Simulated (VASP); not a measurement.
A run of VASP 6.6.1:

The input INCAR:

```
SYSTEM = Ge
ALGO = Normal
EDIFF = 1E-6
ENCUT = 500
GGA = PS
GGA_COMPAT = .False.
ISIF = 2
ISMEAR = -1
LASPH = .True.
LCHARG = .False.
LREAL = .False.
LWAVE = .False.
NBANDS = 21
NELM = 120
PREC = Accurate
SIGMA = 0.05
```

The input KPOINTS:

```
k-points
0
Gamma
  10 10 10
  0 0 0
```

File POSCAR:

```
Ge
1.0
    0.0000000000      2.8379341560      2.8379341560
    2.8379341560      0.0000000000      2.8379341560
    2.8379341560      2.8379341560      0.0000000000
Ge
2
Direct
    0.5000000000      0.5000000000      0.5000000000
    0.7500000000      0.7500000000      0.7500000000
```

Potentials or basis: VASP PAW PBE potentials, release 64 (Ge_d).

Launch:

```bash
$ cat potpaw_PBE.64/Ge_d/POTCAR > POTCAR
$ mpirun -np 1 vasp_std > vasp.out
```

Hardware: 1 thread of Intel Xeon 8481C, with other jobs on the host.

Problem. How long does it take, and how much memory?

Solution. Wall time 32 s on 1 thread of Intel Xeon 8481C, with other jobs on the host, peak memory 0.18 GiB. Counts: scf iterations 11, k points 47.
